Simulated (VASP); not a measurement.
# MgO (P6_3/mmc) in VASP: notebook, part 2 of 2

VASP 6.6.1. The steps go on from the part before.

## 3. Single point, r2SCAN (9.14 Å³/atom)

This run uses another cell than the first one, of 9.14 Å³/atom.

POSCAR reads:

```
MgO
1.0
    2.8935274667      0.0000000000      0.0000000000
   -1.4467637334      2.5058682927      0.0000000000
    0.0000000000      0.0000000000      5.0406627630
Mg O
2 2
Direct
    0.0000000000      0.0000000000      0.0000000000
    0.0000000000      0.0000000000      0.5000000000
    0.3333333333      0.6666666667      0.2500000000
    0.6666666667      0.3333333333      0.7500000000
```

INCAR.step1 reads:

```
  PREC = Accurate
  ENCUT = 920
  ISMEAR = 0
  SIGMA = 0.01
  LREAL = False
  LASPH = True
  NELM = 120
  NBANDS = 24
  GGA = PE
  ALGO = Normal
  EDIFF = 1E-5
  LWAVE = True
  LCHARG = False
  GGA_COMPAT = False
```

INCAR.step2 reads:

```
  PREC = Accurate
  ENCUT = 920
  EDIFF = 1E-6
  ISMEAR = 0
  SIGMA = 0.01
  LREAL = False
  LASPH = True
  NELM = 120
  ALGO = Normal
  ISIF = 2
  LWAVE = False
  LCHARG = True
  METAGGA = R2SCAN
  LMIXTAU = True
  LELF = True
  LVHAR = True
  NBANDS = 24
  ISTART = 1
  GGA_COMPAT = False
```

KPOINTS reads:

```
regular mesh
0
Gamma
  9 9 4
```

Potentials or basis: VASP PAW PBE potentials, release 64 (Mg_sv, O).

On the command line:

```console
$ cat potpaw_PBE.64/Mg_sv/POTCAR potpaw_PBE.64/O/POTCAR > POTCAR
$ cp INCAR.step1 INCAR
$ mpirun -np 1 vasp_std > vasp.out
$ cp INCAR.step2 INCAR
$ mpirun -np 1 vasp_std > vasp.out
```

Wall time 2.7 min (1 thread of Intel Xeon Platinum 8488C (Sapphire Rapids), shared host); peak memory 0.24 GiB.

Results (log left out):

* Free energy: -31.6508 eV
* Pressure: 5.8 GPa
* Band gap on the k mesh: 5.66 eV

Stress tensor (GPa, compression positive):
```
5.49 0.00 0.00
0.00 5.49 0.00
0.00 0.00 6.28
```

Levels at points of the mesh, in eV from the valence-band top:
```tsv
k point	band 14	band 15	band 16	band 17	band 18	band 19
(0.00, 0.00, 0.00)	-0.53	0.00	0.00	5.66	9.31	13.32
(0.00, 0.00, 0.50)	-0.29	-0.29	-0.29	8.14	8.14	13.21
```

Caveat: the cell stands under pressure; the PAW data sets were made with another functional, which shifts forces and pressure a little.

## 4. Single point, r2SCAN

This run uses another cell than the first one, of 9.42 Å³/atom.

POSCAR reads:

```
MgO
1.0
    2.9230552965      0.0000000000      0.0000000000
   -1.4615276483      2.5314401435      0.0000000000
    0.0000000000      0.0000000000      5.0921016501
Mg O
2 2
Direct
    0.0000000000      0.0000000000      0.0000000000
    0.0000000000      0.0000000000      0.5000000000
    0.3333333333      0.6666666667      0.2500000000
    0.6666666667      0.3333333333      0.7500000000
```

INCAR.step1 reads:

```
SYSTEM = MgO
  PREC = Accurate
  ENCUT = 920
  ISMEAR = 0
  SIGMA = 0.01
  LREAL = .FALSE.
  LASPH = .TRUE.
  NELM = 120
  NBANDS = 24
  GGA = PE
  ALGO = Normal
  EDIFF = 1E-5
  LWAVE = .TRUE.
  LCHARG = .FALSE.
  GGA_COMPAT = .FALSE.
```

INCAR.step2 reads:

```
SYSTEM = MgO
  PREC = Accurate
  ENCUT = 920
  EDIFF = 1E-6
  ISMEAR = 0
  SIGMA = 0.01
  LREAL = .FALSE.
  LASPH = .TRUE.
  NELM = 120
  ALGO = Normal
  ISIF = 2
  LWAVE = .FALSE.
  LCHARG = .FALSE.
  METAGGA = R2SCAN
  LMIXTAU = .TRUE.
  NBANDS = 24
  ISTART = 1
  GGA_COMPAT = .FALSE.
```

KPOINTS reads:

```
regular mesh
0
G
  12 12 6
  0 0 0
```

Potentials or basis: VASP PAW PBE potentials, release 64 (Mg_sv, O).

On the command line:

```console
$ cat potpaw_PBE.64/Mg_sv/POTCAR potpaw_PBE.64/O/POTCAR > POTCAR
$ cp INCAR.step1 INCAR
$ mpirun -np 1 vasp_std > vasp.out
$ cp INCAR.step2 INCAR
$ mpirun -np 1 vasp_std > vasp.out
```

OUTCAR:

```text
SYSTEM = MgO
   PREC = Accurate
   ENCUT = 920
   EDIFF = 1E-6
   ISMEAR = 0
   LREAL = .FALSE.
   LASPH = .TRUE.
   NELM = 120
   ISIF = 2
   METAGGA = R2SCAN
   ISTART = 1

 ion  position               nearest neighbor table
   1  0.000  0.000  0.000-   3 2.11   4 2.11   4 2.11   3 2.11   4 2.11   3 2.11
   2  0.000  0.000  0.500-   3 2.11   4 2.11   4 2.11   3 2.11   4 2.11   3 2.11
   3  0.333  0.667  0.250-   1 2.11   2 2.11   1 2.11   2 2.11   1 2.11   2 2.11
   4  0.667  0.333  0.750-   1 2.11   2 2.11   1 2.11   2 2.11   1 2.11   2 2.11

  LATTYP: Found a hexagonal cell.
 ALAT       =     2.9230552965
[... 850 lines left out ...]
  --------------------------------------------------------------------------------------
  -------------------------------------------------------------------------------------
  Total        0.0747290      0.0747290      0.1351829     -0.0000000      0.0000000      0.0000000
  in kB        3.1775891      3.1775891      5.7481832     -0.0000000      0.0000000      0.0000000
  external PRESSURE =       4.0344538 kB  Pullay stress =       0.0000000 kB

 VOLUME and BASIS-vectors are now :
 -----------------------------------------------------------------------------
  energy-cutoff  :      920.00
  volume of cell :       37.68
      direct lattice vectors                 reciprocal lattice vectors
     2.923055296  0.000000000  0.000000000     0.342107794  0.197516027  0.000000000
    -1.461527648  2.531440143  0.000000000     0.000000000  0.395032054  0.000000000
     0.000000000  0.000000000  5.092101650     0.000000000  0.000000000  0.196382568

 POSITION                                       TOTAL-FORCE (eV/Angst)
 -----------------------------------------------------------------------------------
      0.00000      0.00000      0.00000        -0.000000      0.000000      0.000000
      0.00000      0.00000      2.54605        -0.000000      0.000000      0.000000
     -0.00000      1.68763      1.27303         0.000000      0.000000     -0.000000
      1.46153      0.84381      3.81908        -0.000000     -0.000000     -0.000000
 -----------------------------------------------------------------------------------
    total drift:                               -0.000000      0.000000     -0.000000

  FREE ENERGIE OF THE ION-ELECTRON SYSTEM (eV)
  ---------------------------------------------------
  free  energy   TOTEN  =       -31.6740816141 eV

  energy  without entropy=      -31.6740816141  energy(sigma->0) =      -31.67408161
```

Run time: 4 min. Hardware: 1 thread of Intel Xeon 6975P-C (Granite Rapids), shared host; peak memory 0.29 GiB.

What came out:

| Item | Value |
| --- | --- |
| Free energy | -31.6741 eV |
| Pressure | 0.4 GPa |
| Band gap on the k mesh | 5.36 eV |

Stress tensor (GPa, compression positive):
```
0.32 0.00 0.00
0.00 0.32 0.00
0.00 0.00 0.57
```

Levels at points of the mesh, in eV from the valence-band top:
```
           k point  band 14  band 15  band 16  band 17  band 18  band 19
(0.00, 0.00, 0.00)    -0.51     0.00     0.00     5.36     9.08    12.96
(0.50, 0.00, 0.00)    -1.60    -1.26    -0.75     9.41    10.58    11.44
(0.00, 0.00, 0.50)    -0.28    -0.28    -0.28     7.84     7.84    13.00
(0.50, 0.00, 0.50)    -1.56    -1.01    -1.01     9.69     9.69    11.91
```

Caveat: the PAW data sets were made with another functional, which shifts forces and pressure a little.

## 5. The runs side by side

| cell | k mesh | gap on the mesh (eV) | pressure (GPa) |
| --- | --- | --- | --- |
| a = 2.863, b = 2.863, c = 4.988 Å, angles 90.0, 90.0, 120.0°, 4 atoms | 9 × 9 × 4 | 5.98 | 12.0 |
| a = 2.894, b = 2.894, c = 5.041 Å, angles 90.0, 90.0, 120.0°, 4 atoms | 9 × 9 × 4 | 5.66 | 5.8 |
| a = 2.923, b = 2.923, c = 5.092 Å, angles 90.0, 90.0, 120.0°, 4 atoms | 12 × 12 × 6 | 5.36 | 0.4 |

Alike in all rows: task single point; level r2SCAN; potentials or basis VASP PAW PBE potentials, release 64 (Mg_sv, O); no spin polarisation; cutoff (eV) 920; smearing gaussian 0.01 eV.

Caveats: the PAW data sets were made with another functional, which shifts forces and pressure a little; the cell stands under pressure (at least some runs).

Total energies depend on the potentials used, so only differences within one code and one set of settings carry meaning.
